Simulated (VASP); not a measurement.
# Si (a cell with a defect) in VASP: further runs, part 3 of 3

VASP 6.6.1. The steps go on from the part before.

## 4. Single point, PBE+D3(BJ)

INCAR reads:

```
SYSTEM = Si
PREC     = Accurate       ! precision mode
ENCUT    = 400            ! plane-wave cutoff, eV
EDIFF    = 1E-6           ! SCF threshold, eV
ISMEAR   = -1             ! smearing method
SIGMA    = 0.05           ! smearing width, eV
LREAL    = .False.        ! projectors in reciprocal space
LASPH    = .True.         ! aspherical terms in the spheres
NELM     = 120            ! most SCF steps
ALGO     = Normal         ! electronic algorithm
ISIF     = 2              ! what is computed and relaxed
LWAVE    = .False.        ! write WAVECAR
LCHARG   = .True.         ! write CHGCAR
GGA      = PE             ! functional
IVDW     = 12             ! dispersion correction
LELF     = .True.         ! ELF
LVHAR    = .True.       
NBANDS   = 48             ! bands
GGA_COMPAT= .False.
```

KPOINTS reads:

```
Automatic mesh
0
Gamma
  2 2 2
  0 0 0
```

POSCAR reads:

```
Si
1.0
    0.0000000000      5.4300000000      5.4300000000
    5.4300000000      0.0000000000      5.4300000000
    5.4300000000      5.4300000000      0.0000000000
Si
17
Direct
    0.2018876611     -0.2384806630     -0.2049631676
    0.3930202578      0.0684530387     -0.0485082873
    0.1405709024     -0.0848434622      0.3774401473
    0.3312799263      0.0887753223      0.4393830571
    0.1779742173      0.3835359116      0.0140515654
    0.3410589319      0.4786832413      0.1180202578
    0.1636187845      0.3901197053      0.4909668508
    0.2713259669      0.5695764273      0.5961325967
    0.8110589319     -0.0811325967     -0.0805432781
    0.7816850829      0.0619060773      0.1343370166
    0.6806906077     -0.0904327808      0.5064732965
    0.7991252302      0.1030110497      0.5490331492
    0.6920810313      0.4316390424      0.0321915285
    0.8205985267      0.5719429098      0.1583701657
    0.6369244936      0.4655248619      0.5123941068
    0.7833793738      0.5391988950      0.6758655617
    0.1649631676      0.9062707182      0.0382412523
```

Potentials or basis: VASP PAW PBE potentials, release 64 (Si).

Started as:

```sh
$ cat potpaw_PBE.64/Si/POTCAR > POTCAR
$ mpirun -np 1 vasp_std > vasp.out
```

OUTCAR:

```text
SYSTEM = Si
   PREC = Accurate
   ENCUT = 400
   EDIFF = 1E-6
   ISMEAR = -1
   LREAL = .False.
   LASPH = .True.
   NELM = 120
   ISIF = 2
   GGA = PE
   IVDW = 12
 IVDW          = 12

 ion  position               nearest neighbor table
   1  0.202  0.762  0.795-   8 2.33  17 2.46   9 2.46   5 2.57   6 2.64   4 2.77   3 3.01
   2  0.393  0.068  0.951-   5 2.28  17 2.29   9 2.74   3 2.82  12 3.12
   3  0.141  0.915  0.377-  12 2.31   8 2.33  17 2.55   4 2.73   2 2.82   1 3.01
   4  0.331  0.089  0.439-   7 2.14  11 2.52   3 2.73   1 2.77   6 2.78  10 3.03
   5  0.178  0.384  0.014-   2 2.28   6 2.29  14 2.33   1 2.57   8 2.64
   6  0.341  0.479  0.118-   5 2.29  13 2.31   7 2.37   1 2.64  17 2.71   4 2.78
   7  0.164  0.390  0.491-   4 2.14   6 2.37  16 2.45   8 2.48
   8  0.271  0.570  0.596-  15 2.32   3 2.33   1 2.33   7 2.48   5 2.64
   9  0.811  0.919  0.919-  10 2.27  14 2.35   1 2.46  12 2.49   2 2.74
  10  0.782  0.062  0.134-   9 2.27  11 2.34  13 2.35  17 2.41   4 3.03
  11  0.681  0.910  0.506-  12 2.30  10 2.34  16 2.34   4 2.52
  12  0.799  0.103  0.549-  11 2.30   3 2.31  15 2.34   9 2.49   2 3.12
  13  0.692  0.432  0.032-  16 2.25   6 2.31  10 2.35  14 2.48
  14  0.821  0.572  0.158-  15 2.27   5 2.33   9 2.35  13 2.48
  15  0.637  0.466  0.512-  14 2.27   8 2.32  12 2.34  16 2.43
  16  0.783  0.539  0.676-  13 2.25  11 2.34  15 2.43   7 2.45
  17  0.165  0.906  0.038-   2 2.29  10 2.41   1 2.46   3 2.55   6 2.71

  LATTYP: Found a face centered cubic cell.
 ALAT       =    10.8600000000

  Lattice vectors:

 A1 = (   0.0000000000,   5.4300000000,   5.4300000000)
 A2 = (   5.4300000000,   0.0000000000,   5.4300000000)
 A3 = (   5.4300000000,   5.4300000000,   0.0000000000)

Analysis of symmetry for initial positions (statically):
=====================================================================
 Subroutine PRICEL returns:
 Original cell was already a primitive cell.

 Routine SETGRP: Setting up the symmetry group for a
 face centered cubic supercell.

 Subroutine GETGRP returns: Found  1 space group operations
 (whereof  1 operations were pure point group operations)
 out of a pool of 48 trial point group operations.

The static configuration has the point symmetry C_1 .

Analysis of symmetry for dynamics (positions and initial velocities):
=====================================================================
 Subroutine PRICEL returns:
 Original cell was already a primitive cell.

 Routine SETGRP: Setting up the symmetry group for a
 face centered cubic supercell.

 Subroutine GETGRP returns: Found  1 space group operations
 (whereof  1 operations were pure point group operations)
 out of a pool of 48 trial point group operations.

The dynamic configuration has the point symmetry C_1 .

 Subroutine INISYM returns: Found  1 space group operations
 (whereof  1 operations are pure point group operations),
 and found     1 'primitive' translations

----------------------------------------------------------------------------------------

                                     Primitive cell

  volume of cell :     320.2060

  direct lattice vectors                    reciprocal lattice vectors
     0.000000000  5.430000000  5.430000000    -0.092081031  0.092081031  0.092081031
     5.430000000  0.000000000  5.430000000     0.092081031 -0.092081031  0.092081031
     5.430000000  5.430000000  0.000000000     0.092081031  0.092081031 -0.092081031

  length of vectors
[... 69 lines left out ...]
  0.000000  0.000000  0.000000      1.000000
  0.500000  0.000000  0.000000      1.000000
  0.000000  0.500000  0.000000      1.000000
  0.000000  0.000000  0.500000      1.000000
  0.500000  0.500000  0.500000      1.000000
  0.500000  0.500000  0.000000      1.000000
  0.000000  0.500000  0.500000      1.000000
  0.500000  0.000000  0.500000      1.000000
   k-points           NKPTS =      8   k-points in BZ     NKDIM =      8   number of bands    NBANDS=     48
   number of dos      NEDOS =    301   number of ions     NIONS =     17
   total plane-waves  NPLWV = 125000
   dimension x,y,z NGX =    50 NGY =   50 NGZ =   50
   dimension x,y,z NGXF=   100 NGYF=  100 NGZF=  100
   ions per type =              17
   NGX,Y,Z   is equivalent  to a cutoff of  10.82, 10.82, 10.82 a.u.
   NGXF,Y,Z  is equivalent  to a cutoff of  21.65, 21.65, 21.65 a.u.
 SYSTEM =  Si
   PREC   = accura    normal or accurate (medium, high low for compatibility)
   ISTART =      0    job   : 0-new  1-cont  2-samecut
   ICHARG =      2    charge: 1-file 2-atom 10-const
   ISPIN  =      1    spin polarized calculation?
   LNONCOLLINEAR =      F non collinear calculations
   LSORBIT =      F    spin-orbit coupling
   LASPH  =      T    aspherical Exc in radial PAW
   ENCUT  =  400.0 eV  29.40 Ry    5.42 a.u.  12.52 12.52 12.52*2*pi/ulx,y,z
   NELM   =    120;   NELMIN=  2; NELMDL= -5     # of ELM steps
   EDIFF  = 0.1E-05   stopping-criterion for ELM
   LREAL  =      F    real-space projection
[... 7 lines left out ...]
   TEBEG  =    0.0;   TEEND  =   0.0 temperature during run
   PSTRESS=    0.0 pullay stress
   NELECT =      68.0000    total number of electrons
   NUPDOWN=      -1.0000    fix difference up-down
   EMIN   =  10.00;   EMAX   =-10.00  energy-range for DOS
   EFERMI =   0.00;   METHOD = LEGACY
   ISMEAR =    -1;   SIGMA  =   0.05  broadening in eV -4-tet -1-fermi 0-gaus
   EFERMI_NEDOS =   21; number of points for ismear=-14 and -15
   IALGO  =     38    algorithm
   IMIX   =      4    mixing-type and parameters
     AMIX     =   0.40;   BMIX     =  1.00
     AMIX_MAG =   1.60;   BMIX_MAG =  1.00
  volume/ion in A,a.u.               =      18.84       127.11
  Fermi-wavevector in a.u.,A,eV,Ry     =   0.976715  1.845724 12.979587  0.953973
  Thomas-Fermi vector in A             =   2.107356
   LORBIT       =      0    0 simple, 1 ext, 2 COOP (PROOUT), +10 PAW based schemes
   GGA     = PE    functional components
   LHFCALC =     F    Hartree Fock is set to
   AEXX    =    0.0000 exact exchange contribution
   IVDW    =    12    specifies the selected vdW correction
   LEPSILON=     F    determine dielectric tensor
   LRPA    =     F    only Hartree local field effects (RPA)
 non-spin polarized calculation
  energy-cutoff  :      400.00
  volume of cell :      320.21
 maximum number of plane-waves:      5817
   NGX = 25   NGY = 25   NGZ = 25

 number of electron      68.0000002 magnetization

 Free energy of the ion-electron system (eV)
  ---------------------------------------------------
  ext. energy  EPLUGINS =         0.00000000
  ---------------------------------------------------
  free energy    TOTEN  =       -84.74500027 eV

  energy without entropy =      -84.69701915  energy(sigma->0) =      -84.72100971

 E-fermi :   6.7184     XC(G=0):  -9.7772

 val. band max:        6.7045421621   @ k =   0.5000   0.0000   0.5000
 cond. band min:       6.7656571087   @ k =   0.0000   0.0000   0.5000
 fundamental gap:      0.0611149466
 Fermi energy:         6.7183787887

 k-point     1 :       0.0000    0.0000    0.0000
  band No.  band energies     occupation
      1      -6.0692      2.00000
      2      -3.7930      2.00000
      3      -3.5956      2.00000
      4      -3.3967      2.00000
      5      -3.2912      2.00000
      6      -2.5145      2.00000
[... 381 lines left out ...]
     45      10.1231      0.00000
     46      10.2736      0.00000
 [bands above 46 left out]

------------------------ aborting loop because EDIFF is reached ----------------------------------------

 Edisp (eV)   -5.72621

 E8    (eV) :    -2.3635

  FORCE on cell =-STRESS in cart. coord.  units (eV):
  Direction    XX          YY          ZZ          XY          YZ          ZX
  --------------------------------------------------------------------------------------
  -------------------------------------------------------------------------------------
  Total       2.92760    -2.37747     2.33838    -1.50173     0.26884     0.53507
  in kB      14.64851   -11.89586    11.70028    -7.51404     1.34517     2.67727
  external pressure =        4.82 kB  Pullay stress =        0.00 kB

 VOLUME and BASIS-vectors are now :
 -----------------------------------------------------------------------------
  energy-cutoff  :      400.00
  volume of cell :      320.21
      direct lattice vectors                 reciprocal lattice vectors
     0.000000000  5.430000000  5.430000000    -0.092081031  0.092081031  0.092081031
     5.430000000  0.000000000  5.430000000     0.092081031 -0.092081031  0.092081031
     5.430000000  5.430000000  0.000000000     0.092081031  0.092081031 -0.092081031

 POSITION                                       TOTAL-FORCE (eV/Angst)
 -----------------------------------------------------------------------------------
      8.45210      5.41330      5.23130         0.872151      0.129873      1.238239
      5.53830      7.30070      2.50580        -0.251414      0.385710      0.075860
      7.01880      2.81280      5.73260        -0.129707     -0.160129      1.396694
      2.86790      4.18470      2.28090        -2.270164      1.243401     -1.933685
      2.15890      1.04270      3.04900        -0.268173     -0.597977     -0.095391
      3.24010      2.49280      4.45120         1.446713     -0.196958      0.618489
[... 9 lines left out ...]
      6.59780      7.92370      7.18160        -1.443771     -1.161737      0.467819
      5.12870      1.10340      5.81680         0.002619      0.487733     -0.643767
 -----------------------------------------------------------------------------------
    total drift:                                0.000286     -0.000017     -0.000004

  FREE ENERGIE OF THE ION-ELECTRON SYSTEM (eV)
  ---------------------------------------------------
  free  energy   TOTEN  =       -90.4712114231 eV

  energy  without entropy=      -90.4232303050  energy(sigma->0) =      -90.44722086
```

It took 2.9 min on 1 thread of Intel Xeon (Emerald Rapids), shared host; peak memory 0.34 GiB.

Results:

```yaml
Free_energy: -90.4712 eV
Pressure: 0.5 GPa
Largest_force: 3.231 eV/Å
Band_gap_on_the_k_mesh: zero (bands 34 and 35 overlap by 0.12 eV)
Dispersion_energy_per_atom: -0.337 eV
```

Forces in eV/Å, atoms in the order of the input:
```
Si   0.872  0.130  1.238
Si  -0.251  0.386  0.076
Si  -0.130 -0.160  1.397
Si  -2.270  1.243 -1.934
Si  -0.268 -0.598 -0.095
Si   1.447 -0.197  0.618
Si   2.743 -0.502  0.977
Si  -0.987  0.233 -1.168
Si  -0.433 -0.937 -0.106
Si   0.141  0.738  0.710
Si   0.341 -0.996 -0.335
Si   0.154  0.755 -0.527
Si   0.602  0.861 -0.131
Si  -1.147 -1.141 -0.394
Si   0.627  0.860 -0.150
Si  -1.444 -1.162  0.468
Si   0.003  0.488 -0.644
```

Caveat: the k points lie up to 0.50 Å⁻¹ apart; the atoms stand as in a frame of molecular dynamics.

## 5. Overview

```tsv
cell	gap on the mesh (eV)	pressure (GPa)	largest force (eV/Å)
as given, atomic positions A	none	-0.5	2.86
as given, atomic positions B	none	-0.2	2.23
as given, atomic positions C	none	0.5	3.23
```

Alike in all rows: task single point; level PBE+D3(BJ); potentials or basis VASP PAW PBE potentials, release 64 (Si); no spin polarisation; k mesh 2 × 2 × 2; cutoff (eV) 400; smearing fermi-dirac 0.05 eV.

Caveats: all runs use coarse meshes; the atoms stand as in a frame of molecular dynamics (at least some runs).

Total energies depend on the potentials used, so only differences within one code and one set of settings carry meaning.

The gap in the log of VASP goes by the Fermi energy; the results here count the filled bands.